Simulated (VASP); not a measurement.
Ge: single point with PBE

The system is Ge.

```
Ge
1.0
     4.90877    0.00000    0.00000
    -2.45438    4.25112    0.00000
     0.00000    0.00000    2.78634
Ge
3
Cartesian
  -2.4544 4.2511 0.0000
  0.0000 2.8341 1.3932
  2.4544 1.4170 1.3932
```

This isn't the form of Ge at room conditions, which is diamond.

* Program: VASP 6.6.1
* Task: single point
* Functional: PBE
* Potentials or basis: VASP PAW PBE potentials, release 64 (Ge_d)
* Cutoff: 520 eV
* k mesh: 10 × 10 × 15
* Occupations: fermi-dirac, width 0.1 eV
* Spin: no spin polarisation

```yaml
Pressure: 0.2 GPa
Band_gap_on_the_k_mesh: zero (bands 21 and 22 overlap by 4.96 eV)
```

Stress tensor (GPa, compression positive):
```
0.12 0.00 0.00
0.00 0.12 0.00
0.00 0.00 0.39
```

Levels at points of the mesh, in eV from the Fermi level:
| k point | band 17 | band 18 | band 19 | band 20 | band 21 | band 22 | band 23 | band 24 | band 25 | band 26 |
| --- | --- | --- | --- | --- | --- | --- | --- | --- | --- | --- |
| (0.00, 0.00, 0.00) | -6.89 | -6.62 | -3.22 | -3.22 | -3.13 | -3.13 | 5.25 | 8.27 | 8.27 | 9.08 |
| (0.50, 0.00, 0.00) | -10.91 | -7.89 | -5.31 | 0.76 | 0.86 | 2.67 | 2.98 | 4.34 | 7.10 | 7.22 |

It took 5.8 min on 1 thread of Oxide Virtual Turin-like Processor (shared host), peak memory 0.24 GiB.
